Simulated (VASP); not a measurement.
# SnO2 (R3m) in VASP: notebook, part 3 of 3

VASP 6.6.1. The steps go on from the part before.

## 5. Single point, PBE

Contents of INCAR:

```
SYSTEM = SnO2
PREC = Accurate
ENCUT = 520
EDIFF = 1E-6
ISMEAR = 0
SIGMA = 0.15
LREAL = .False.
LASPH = .True.
NELM = 80
ALGO = Normal
ISIF = 2
LWAVE = .False.
LCHARG = .False.
GGA = PE
NBANDS = 20
```

Contents of KPOINTS:

```
Automatic mesh
0
Gamma
  16 16 16
  0 0 0
```

Contents of POSCAR:

```
SnO2
1.0
    0.0000000000      2.5716524213      2.5716524213
    2.5716524213      0.0000000000      2.5716524213
    2.5716524213      2.5716524213      0.0000000000
Sn O
1 2
Direct
    0.0000000000      0.0000000000      0.0000000000
    0.2359684024      0.2359684024      0.2359684024
    0.7359684024      0.7359684024      0.7359684024
```

Potentials or basis: VASP PAW PBE potentials, release 64 (Sn_d, O).

Run with:

```console
cat potpaw_PBE.64/Sn_d/POTCAR potpaw_PBE.64/O/POTCAR > POTCAR
mpirun -np 1 vasp_std > vasp.out
```

OUTCAR:

```text
SYSTEM = SnO2
   PREC = Accurate
   ENCUT = 520
   EDIFF = 1E-6
   ISMEAR = 0
   LREAL = .False.
   LASPH = .True.
   NELM = 80
   ISIF = 2
   GGA = PE

 ion  position               nearest neighbor table
   1  0.000  0.000  0.000-   2 2.10   3 2.19   3 2.19   3 2.19   2 2.27   2 2.27   2 2.27   3 2.35

   2  0.236  0.236  0.236-   1 2.10   1 2.27   1 2.27   1 2.27
   3  0.736  0.736  0.736-   1 2.19   1 2.19   1 2.19   1 2.35

  LATTYP: Found a face centered cubic cell.
 ALAT       =     5.1433048426

  Lattice vectors:

 A1 = (   0.0000000000,   2.5716524213,   2.5716524213)
 A2 = (   2.5716524213,   0.0000000000,   2.5716524213)
 A3 = (   2.5716524213,   2.5716524213,   0.0000000000)

Analysis of symmetry for initial positions (statically):
=====================================================================
 Subroutine PRICEL returns:
 Original cell was already a primitive cell.

 Routine SETGRP: Setting up the symmetry group for a
 face centered cubic supercell.

 Subroutine GETGRP returns: Found  6 space group operations
 (whereof  6 operations were pure point group operations)
 out of a pool of 48 trial point group operations.

The static configuration has the point symmetry C_3v.

Analysis of symmetry for dynamics (positions and initial velocities):
=====================================================================
 Subroutine PRICEL returns:
 Original cell was already a primitive cell.

 Routine SETGRP: Setting up the symmetry group for a
 face centered cubic supercell.

 Subroutine GETGRP returns: Found  6 space group operations
 (whereof  6 operations were pure point group operations)
 out of a pool of 48 trial point group operations.

The dynamic configuration has the point symmetry C_3v.

 Subroutine INISYM returns: Found  6 space group operations
 (whereof  6 operations are pure point group operations),
 and found     1 'primitive' translations

----------------------------------------------------------------------------------------

                                     Primitive cell

  volume of cell :      34.0147

  direct lattice vectors                    reciprocal lattice vectors
     0.000000000  2.571652421  2.571652421    -0.194427519  0.194427519  0.194427519
     2.571652421  0.000000000  2.571652421     0.194427519 -0.194427519  0.194427519
     2.571652421  2.571652421  0.000000000     0.194427519  0.194427519 -0.194427519

  length of vectors
     3.636865732  3.636865732  3.636865732     0.336758341  0.336758341  0.336758341

  position of ions in fractional coordinates (direct lattice)
     0.000000000  0.000000000  0.000000000
     0.235968402  0.235968402  0.235968402
     0.735968402  0.735968402  0.735968402

  ion indices of the primitive-cell ions
   primitive index   ion index
                 1           1
                 2           2
                 3           3

----------------------------------------------------------------------------------------

 KPOINTS: Automatic mesh

Automatic generation of k-mesh.
 Grid dimensions read from file:
 generate k-points for:   16   16   16

 Generating k-lattice:

  Cartesian coordinates                     Fractional coordinates (reciprocal lattice)
    -0.012151720  0.012151720  0.012151720     0.062500000  0.000000000  0.000000000
     0.012151720 -0.012151720  0.012151720     0.000000000  0.062500000  0.000000000
     0.012151720  0.012151720 -0.012151720     0.000000000  0.000000000  0.062500000

  Length of vectors
     0.021047396  0.021047396  0.021047396

  Shift w.r.t. Gamma in fractional coordinates (k-lattice)
     0.000000000  0.000000000  0.000000000

 Subroutine IBZKPT returns following result:
 ===========================================

 Found    417 irreducible k-points:

 Following reciprocal coordinates:
            Coordinates               Weight
  0.000000  0.000000  0.000000      1.000000
  0.062500  0.000000  0.000000      6.000000
  0.062500  0.062500  0.062500      2.000000
  0.125000  0.000000  0.000000      6.000000
  0.125000  0.125000  0.125000      2.000000
  0.187500  0.000000  0.000000      6.000000
[... 16 lines left out ...]
  0.062500  0.062500 -0.125000      6.000000
  0.187500  0.125000  0.187500      6.000000
 [... further k-points ...]
   k-points           NKPTS =    417   k-points in BZ     NKDIM =    417   number of bands    NBANDS=     20
   number of dos      NEDOS =    301   number of ions     NIONS =      3
   total plane-waves  NPLWV =  21952
   dimension x,y,z NGX =    28 NGY =   28 NGZ =   28
   dimension x,y,z NGXF=    56 NGYF=   56 NGZF=   56
   ions per type =               1   2
   NGX,Y,Z   is equivalent  to a cutoff of  12.80, 12.80, 12.80 a.u.
   NGXF,Y,Z  is equivalent  to a cutoff of  25.60, 25.60, 25.60 a.u.
 SYSTEM =  SnO2
   PREC   = accura    normal or accurate (medium, high low for compatibility)
   ISTART =      0    job   : 0-new  1-cont  2-samecut
   ICHARG =      2    charge: 1-file 2-atom 10-const
   ISPIN  =      1    spin polarized calculation?
   LNONCOLLINEAR =      F non collinear calculations
   LSORBIT =      F    spin-orbit coupling
   LASPH  =      T    aspherical Exc in radial PAW
   ENCUT  =  520.0 eV  38.22 Ry    6.18 a.u.   6.76  6.76  6.76*2*pi/ulx,y,z
   NELM   =     80;   NELMIN=  2; NELMDL= -5     # of ELM steps
   EDIFF  = 0.1E-05   stopping-criterion for ELM
   LREAL  =      F    real-space projection
   EDIFFG = 0.1E-04   stopping-criterion for IOM
   NSW    =      0    number of steps for IOM
   IBRION =     -1    ionic relax: 0-MD 1-quasi-New 2-CG
   NFREE  =      0    steps in history (QN), initial steepest desc. (CG)
   ISIF   =      2    stress and relaxation
   ISYM   =      2    0-nonsym 1-usesym 2-fastsym
   POTIM  = 0.5000    time-step for ionic-motion
   TEBEG  =    0.0;   TEEND  =   0.0 temperature during run
   PSTRESS=    0.0 pullay stress
   NELECT =      26.0000    total number of electrons
   NUPDOWN=      -1.0000    fix difference up-down
   EMIN   =  10.00;   EMAX   =-10.00  energy-range for DOS
   EFERMI =   0.00;   METHOD = LEGACY
   ISMEAR =     0;   SIGMA  =   0.15  broadening in eV -4-tet -1-fermi 0-gaus
   EFERMI_NEDOS =   21; number of points for ismear=-14 and -15
   IALGO  =     38    algorithm
   IMIX   =      4    mixing-type and parameters
     AMIX     =   0.40;   BMIX     =  1.00
     AMIX_MAG =   1.60;   BMIX_MAG =  1.00
  volume/ion in A,a.u.               =      11.34        76.51
  Fermi-wavevector in a.u.,A,eV,Ry     =   1.496846  2.828628 30.484490  2.240547
  Thomas-Fermi vector in A             =   2.608810
   LORBIT       =      0    0 simple, 1 ext, 2 COOP (PROOUT), +10 PAW based schemes
   GGA     = PE    functional components
   LHFCALC =     F    Hartree Fock is set to
   AEXX    =    0.0000 exact exchange contribution
   IVDW    =     0    specifies the selected vdW correction
   LEPSILON=     F    determine dielectric tensor
   LRPA    =     F    only Hartree local field effects (RPA)
 non-spin polarized calculation
 Gauss-broadening in eV      SIGMA  =   0.15
  energy-cutoff  :      520.00
  volume of cell :       34.01
 maximum number of plane-waves:       941
   NGX = 13   NGY = 13   NGZ = 13

 number of electron      26.0000000 magnetization

 Free energy of the ion-electron system (eV)
  ---------------------------------------------------
  ext. energy  EPLUGINS =         0.00000000
  ---------------------------------------------------
  free energy    TOTEN  =       -17.85112858 eV

  energy without entropy =      -17.85081434  energy(sigma->0) =      -17.85097146

 E-fermi :   7.6237     XC(G=0): -11.6750

 val. band max:        7.4039166031   @ k =  -0.2500   0.5000   0.2500
 cond. band min:       7.7737637195   @ k =   0.0625   0.0625   0.0625
 fundamental gap:      0.3698471164
 Fermi energy:         7.6237258314

 k-point     1 :       0.0000    0.0000    0.0000
  band No.  band energies     occupation
      1     -13.2296      2.00000
      2     -13.1803      2.00000
      3     -13.1803      2.00000
      4     -13.0531      2.00000
      5     -13.0531      2.00000
      6     -11.9555      2.00000
[... 12 lines left out ...]
     19      22.4623      0.00000
[... 513 lines left out ...]
      4     -13.0576      2.00000
      5     -13.0465      2.00000
      6     -11.6475      2.00000
[... 12 lines left out ...]
     19      22.6357      0.00000
     20      22.8738      0.00000

 [... further k-points ...]

------------------------ aborting loop because EDIFF is reached ----------------------------------------

  FORCE on cell =-STRESS in cart. coord.  units (eV):
  Direction    XX          YY          ZZ          XY          YZ          ZX
  --------------------------------------------------------------------------------------
  -------------------------------------------------------------------------------------
  Total        0.4051990      0.4051990      0.4051990      0.2225303      0.2225303      0.2225303
  in kB       19.0858789     19.0858789     19.0858789     10.4817284     10.4817284     10.4817284
  external PRESSURE =      19.0858789 kB  Pullay stress =       0.0000000 kB

 VOLUME and BASIS-vectors are now :
 -----------------------------------------------------------------------------
  energy-cutoff  :      520.00
  volume of cell :       34.01
      direct lattice vectors                 reciprocal lattice vectors
     0.000000000  2.571652421  2.571652421    -0.194427519  0.194427519  0.194427519
     2.571652421  0.000000000  2.571652421     0.194427519 -0.194427519  0.194427519
     2.571652421  2.571652421  0.000000000     0.194427519  0.194427519 -0.194427519

 POSITION                                       TOTAL-FORCE (eV/Angst)
 -----------------------------------------------------------------------------------
      0.00000      0.00000      0.00000        -0.629499     -0.629499     -0.629499
      1.21366      1.21366      1.21366         0.434590      0.434590      0.434590
      3.78531      3.78531      3.78531         0.194909      0.194909      0.194909
 -----------------------------------------------------------------------------------
    total drift:                               -0.000058     -0.000058     -0.000058

  FREE ENERGIE OF THE ION-ELECTRON SYSTEM (eV)
  ---------------------------------------------------
  free  energy   TOTEN  =       -17.8511285771 eV

  energy  without entropy=      -17.8508143356  energy(sigma->0) =      -17.85097146
```

Wall time 4.2 min (1 thread of Intel Xeon Platinum 8488C (Sapphire Rapids), shared host); peak memory 0.36 GiB.

What came out:

```yaml
Free_energy: -17.8511 eV
Pressure: 1.9 GPa
Largest_force: 1.090 eV/Å
Band_gap_on_the_k_mesh: zero (bands 13 and 14 overlap by 0.17 eV)
```

Forces in eV/Å, atoms in the order of the input:
```
Sn  -0.629 -0.629 -0.629
O    0.435  0.435  0.435
O    0.195  0.195  0.195
```

Stress tensor (GPa, compression positive):
```
1.91 1.05 1.05
1.05 1.91 1.05
1.05 1.05 1.91
```

Caveat: the cell differs from its parent crystal (all O atoms moved +0.125 Å, as atom 2 towards its neighbour atom 1 (Sn) at 2.227 Å); semilocal functionals underestimate gaps, and a narrow one can read as zero; spin-orbit coupling is left out, which moves the levels of the heavy elements; forces of over 1 eV/Å act on the atoms, so gaps and moduli don't describe the material at rest.

## 6. The runs side by side

```tsv
cell	gap on the mesh (eV)	pressure (GPa)	largest force (eV/Å)
as given, atomic positions A	none	4.0	1.95
as given, atomic positions B	none	2.5	1.35
as given, atomic positions C	none	3.3	1.64
as given, atomic positions D	none	1.9	1.09
```

Alike in all rows: task single point; level PBE; potentials or basis VASP PAW PBE potentials, release 64 (Sn_d, O); no spin polarisation; k mesh 16 × 16 × 16; cutoff (eV) 520; smearing gaussian 0.15 eV.

Caveats: semilocal functionals underestimate gaps, and a narrow one can read as zero; spin-orbit coupling is left out, which moves the levels of the heavy elements; forces of over 1 eV/Å act on the atoms, so gaps and moduli don't describe the material at rest; the cell stands under pressure (at least some runs).

Total energies depend on the potentials used, so only differences within one code and one set of settings carry meaning.

The gap in the log of VASP goes by the Fermi energy; the results here count the filled bands.